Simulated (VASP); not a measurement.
# Mg5C in VASP: a series of runs

The runs below take Mg5C through single point, with PBE.

All numbers are computed with VASP 6.6.1; they aren't measurements. Logs are shortened: lines on timing, memory, paths and dates and some standing lists are left out, and cuts for length are marked.

## Step 1: The cell of the first run

The cell holds a slab with vacuum, 6 atoms: a = 3.210 Å, b = 3.210 Å, c = 25.814 Å, α = 90.00°, β = 90.00°, γ = 120.00°.

## Step 2: Single point, PBE

Contents of INCAR:

```
ALGO = Normal ; DIPOL = 0.5 0.5 0.401
EDIFF = 1E-6 ; ENCUT = 520
GGA = PE ; GGA_COMPAT = False
IDIPOL = 3 ; ISIF = 2
ISMEAR = 0 ; LASPH = True
LCHARG = False ; LDIPOL = True
LREAL = False ; LWAVE = False
NBANDS = 16 ; NELM = 120
NELMDL = -8 ; PREC = Accurate
SIGMA = 0.1
```

Contents of KPOINTS:

```
k-points
0
Gamma
  9 9 1
```

Contents of POSCAR:

```
Mg5C
1.0
    3.2100692854      0.0000000000      0.0000000000
   -1.6050346427      2.7800015490      0.0000000000
    0.0000000000      0.0000000000     25.8140888362
Mg C
5 1
Direct
    0.6666666667      0.3333333333      0.1549541425
    0.3333333333      0.6666666667      0.2544717546
    0.6666666667      0.3333333333      0.3540573764
    0.3333333333      0.6666666667      0.4536480533
    0.6666666667      0.3333333333      0.5545068403
    0.6666666667      0.5000000000      0.6346167750
```

Potentials or basis: VASP PAW PBE potentials, release 64 (Mg, C).

The run is started by

```bash
> cat potpaw_PBE.64/Mg/POTCAR potpaw_PBE.64/C/POTCAR > POTCAR
> mpirun -np 1 vasp_std > vasp.out
```

OUTCAR:

```text
EDIFF = 1E-6
   ENCUT = 520
   GGA = PE
   ISIF = 2
   ISMEAR = 0
   LASPH = True
   LREAL = False
   NELM = 120
   NELMDL = -8
   PREC = Accurate

 ion  position               nearest neighbor table
   1  0.667  0.333  0.155-   2 3.17   2 3.17   2 3.17
   2  0.333  0.667  0.254-   1 3.17   1 3.17   1 3.17   3 3.17   3 3.17   3 3.17
   3  0.667  0.333  0.354-   2 3.17   2 3.17   2 3.17   4 3.17   4 3.17   4 3.17
   4  0.333  0.667  0.454-   3 3.17   3 3.17   3 3.17   5 3.20   5 3.20   5 3.20
   5  0.667  0.333  0.555-   6 2.14   4 3.20   4 3.20   4 3.20
   6  0.667  0.500  0.635-   5 2.14

  LATTYP: Found a hexagonal cell.
 ALAT       =     3.2100692854
 C/A-ratio  =     8.0415986513

  Lattice vectors:

 A1 = (   3.2100692854,   0.0000000000,   0.0000000000)
 A2 = (  -1.6050346427,   2.7800015490,   0.0000000000)
 A3 = (   0.0000000000,   0.0000000000,  25.8140888362)

Analysis of symmetry for initial positions (statically):
=====================================================================
 Subroutine PRICEL returns:
 Original cell was already a primitive cell.

 Routine SETGRP: Setting up the symmetry group for a
 hexagonal supercell.

 Subroutine GETGRP returns: Found  1 space group operations
 (whereof  1 operations were pure point group operations)
 out of a pool of 24 trial point group operations.

The static configuration has the point symmetry C_1 .

Analysis of symmetry for dynamics (positions and initial velocities):
=====================================================================
 Subroutine PRICEL returns:
 Original cell was already a primitive cell.

 Routine SETGRP: Setting up the symmetry group for a
 hexagonal supercell.

 Subroutine GETGRP returns: Found  1 space group operations
 (whereof  1 operations were pure point group operations)
 out of a pool of 24 trial point group operations.

The dynamic configuration has the point symmetry C_1 .

 Subroutine INISYM returns: Found  1 space group operations
 (whereof  1 operations are pure point group operations),
 and found     1 'primitive' translations

----------------------------------------------------------------------------------------

                                     Primitive cell

  volume of cell :     230.3649

  direct lattice vectors                    reciprocal lattice vectors
[... 105 lines left out ...]
   PSTRESS=    0.0 pullay stress
   NELECT =      14.0000    total number of electrons
   NUPDOWN=      -1.0000    fix difference up-down
   EMIN   =  10.00;   EMAX   =-10.00  energy-range for DOS
   EFERMI =   0.00;   METHOD = LEGACY
   ISMEAR =     0;   SIGMA  =   0.10  broadening in eV -4-tet -1-fermi 0-gaus
   EFERMI_NEDOS =   21; number of points for ismear=-14 and -15
   IALGO  =     38    algorithm
   IMIX   =      4    mixing-type and parameters
     AMIX     =   0.40;   BMIX     =  1.00
     AMIX_MAG =   1.60;   BMIX_MAG =  1.00
  volume/ion in A,a.u.               =      38.39       259.10
  Fermi-wavevector in a.u.,A,eV,Ry     =   0.643644  1.216310  5.636581  0.414277
  Thomas-Fermi vector in A             =   1.710711
   LORBIT       =      0    0 simple, 1 ext, 2 COOP (PROOUT), +10 PAW based schemes
   GGA     = PE    functional components
   LHFCALC =     F    Hartree Fock is set to
   AEXX    =    0.0000 exact exchange contribution
   IVDW    =     0    specifies the selected vdW correction
   LEPSILON=     F    determine dielectric tensor
   LRPA    =     F    only Hartree local field effects (RPA)
 non-spin polarized calculation
 Gauss-broadening in eV      SIGMA  =   0.10
  energy-cutoff  :      520.00
  volume of cell :      230.36
 maximum number of plane-waves:      6242
   NGX = 11   NGY = 11   NGZ = 95

 number of electron      14.0000000 magnetization

 dipolmoment           0.000000      0.000000      0.166617 electrons x Angstroem

 Free energy of the ion-electron system (eV)
  ---------------------------------------------------
  ext. energy  EPLUGINS =         0.00000000
  ---------------------------------------------------
  free energy    TOTEN  =       -10.24852656 eV

  energy without entropy =      -10.22484440  energy(sigma->0) =      -10.23668548

 E-fermi :  -1.0863     XC(G=0):  -5.4174

 val. band max:       -1.0885460350   @ k =   0.3333   0.2222   0.0000
 cond. band min:      -1.0832911230   @ k =   0.0000   0.4444   0.0000
 fundamental gap:      0.0052549120
 Fermi energy:        -1.0863004654

 k-point     1 :       0.0000    0.0000    0.0000
  band No.  band energies     occupation
      1     -10.5659      2.00000
      2      -7.7269      2.00000
      3      -7.1314      2.00000
      4      -6.1358      2.00000
      5      -4.8448      2.00000
      6      -3.3094      2.00000
[... 433 lines left out ...]
      3      -4.1093      2.00000
      4      -3.2313      2.00000
      5      -2.3971      2.00000
      6      -1.8414      2.00000
[... 8 lines left out ...]
     15       3.2617      0.00000
     16       3.6508      0.00000

 [... further k-points ...]

------------------------ aborting loop because EDIFF is reached ----------------------------------------

 vacuum level on the upper side and lower side of the slab       (xc-potential included)         1.468        -1.871

  FORCE on cell =-STRESS in cart. coord.  units (eV):
  Direction    XX          YY          ZZ          XY          YZ          ZX
  --------------------------------------------------------------------------------------
  -------------------------------------------------------------------------------------
  Total       -2.1922088     -2.4381249     -0.0955261     -0.0535909      0.9236349     -0.4746946
  in kB      -15.2467140    -16.9570494     -0.6643796     -0.3727221      6.4238396     -3.3014796
  external PRESSURE =     -10.9560477 kB  Pullay stress =       0.0000000 kB

 VOLUME and BASIS-vectors are now :
 -----------------------------------------------------------------------------
  energy-cutoff  :      520.00
  volume of cell :      230.36
      direct lattice vectors                 reciprocal lattice vectors
     3.210069285  0.000000000  0.000000000     0.311519756  0.179856015  0.000000000
    -1.605034643  2.780001549  0.000000000     0.000000000  0.359712030  0.000000000
     0.000000000  0.000000000 25.814088836     0.000000000  0.000000000  0.038738536

 POSITION                                       TOTAL-FORCE (eV/Angst)
 -----------------------------------------------------------------------------------
      1.60503      0.92667      4.00000        -0.004117     -0.000232     -0.039516
     -0.00000      1.85333      6.56896        -0.002585      0.000712      0.096708
      1.60503      0.92667      9.13967         0.000056     -0.008318     -0.045890
     -0.00000      1.85333     11.71051         0.013394     -0.003697      0.002651
      1.60503      0.92667     14.31409         0.235921     -0.410922     -0.019055
      1.33753      1.39000     16.38205        -0.242668      0.422457      0.005102
 -----------------------------------------------------------------------------------
    total drift:                               -0.000056      0.000182     -0.000097

  FREE ENERGIE OF THE ION-ELECTRON SYSTEM (eV)
  ---------------------------------------------------
  free  energy   TOTEN  =       -10.2485265601 eV

  energy  without entropy=      -10.2248443954  energy(sigma->0) =      -10.23668548

 vacuum level on the upper side and lower side of the slab         5.798         2.375
```

OSZICAR:

```text
N       E                     dE             d eps       ncg     rms          rms(c)
DAV:   1     0.294600191346E+02    0.29460E+02   -0.40408E+03  1312   0.608E+02
DAV:   2    -0.643906397297E+01   -0.35899E+02   -0.32290E+02  1904   0.869E+01
DAV:   3    -0.118847011510E+02   -0.54456E+01   -0.50112E+01  1776   0.267E+01
[... 22 lines left out ...]
DAV:  26    -0.102485093507E+02   -0.12299E-04   -0.56158E-05  1744   0.173E-02    0.398E-03
DAV:  27    -0.102485197216E+02   -0.10371E-04   -0.43187E-06  1760   0.779E-03    0.208E-03
DAV:  28    -0.102485240340E+02   -0.43124E-05   -0.16946E-06  1240   0.428E-03    0.116E-03
DAV:  29    -0.102485257736E+02   -0.17396E-05   -0.28786E-07  1136   0.243E-03    0.161E-03
DAV:  30    -0.102485265601E+02   -0.78649E-06   -0.33445E-07  1032   0.182E-03
   1 F= -.10248527E+02 E0= -.10236685E+02  d E =-.236822E-01
```

stdout:

```text
POSCAR found type information on POSCAR MgC
 POSCAR found :  2 types and       6 ions
 scaLAPACK will be used
 LDA part: xc-table for (Slater+PW92), standard interpolation
 POSCAR, INCAR and KPOINTS ok, starting setup
 FFT: planning ... GRIDC
 FFT: planning ... GRID_SOFT
 FFT: planning ... GRID
 WAVECAR not read
 entering main loop
```

It took 4.9 min on 1 thread of Intel Xeon 8481C, shared host; peak memory 0.38 GiB.

Results:

| Property | Result |
| --- | --- |
| Free energy | -10.2485 eV |
| Largest force | 0.487 eV/Å |
| Band gap on the k mesh | zero (bands 7 and 8 overlap by 0.16 eV) |

Forces on the atoms (eV/Å):
```
Mg  -0.004  0.000 -0.040
Mg  -0.003  0.001  0.097
Mg   0.000 -0.008 -0.046
Mg   0.013 -0.004  0.003
Mg   0.236 -0.411 -0.019
C   -0.243  0.422  0.005
```

## Step 3: Single point, PBE

Contents of INCAR:

```
SYSTEM = Mg5C
ALGO = Normal
DIPOL = 0.5 0.5 0.399
EDIFF = 1E-6
ENCUT = 520
GGA = PE
GGA_COMPAT = .False.
IDIPOL = 3
ISIF = 2
ISMEAR = 0
LASPH = .True.
LCHARG = .True.
LDIPOL = .True.
LELF = .True.
LREAL = .False.
LVACPOTAV = .True.
LVHAR = .True.
LWAVE = .False.
NBANDS = 16
NELM = 120
NELMDL = -8
PREC = Accurate
SIGMA = 0.1
```

Contents of KPOINTS:

```
k-points
0
Gamma
  9 9 1
  0 0 0
```

Changes to POSCAR since step 2:

```diff
@@ -13,2 +13,2 @@
     0.6666666667      0.3333333333      0.5545068403
-    0.6666666667      0.5000000000      0.6346167750
+    0.6666666667      0.6666666667      0.6233423262
```

Potentials or basis: VASP PAW PBE potentials, release 64 (Mg, C).

The run is started by

```bash
> cat potpaw_PBE.64/Mg/POTCAR potpaw_PBE.64/C/POTCAR > POTCAR
> mpirun -np 1 vasp_std > vasp.out
```

It took 4.1 min on 1 thread of Intel Xeon 8481C, shared host; peak memory 0.38 GiB.

The run converged. Its results:

```
Free energy            : -10.6754 eV
Largest force          : 1.161 eV/Å
Band gap on the k mesh : zero (bands 7 and 8 overlap by 0.16 eV)
```

Forces in eV/Å, atoms in the order of the input:
```
Mg  -0.002 -0.005 -0.055
Mg   0.004  0.001  0.098
Mg   0.000 -0.011 -0.053
Mg   0.041  0.007 -0.038
Mg   0.566 -0.979  0.026
C   -0.609  0.989  0.021
```

Levels at points of the mesh, in eV from the Fermi level:
| k point | band 4 | band 5 | band 6 | band 7 | band 8 | band 9 | band 10 | band 11 |
| --- | --- | --- | --- | --- | --- | --- | --- | --- |
| (0.00, 0.00, 0.00) | -4.99 | -3.67 | -2.13 | -0.92 | 0.76 | 1.90 | 2.16 | 2.51 |
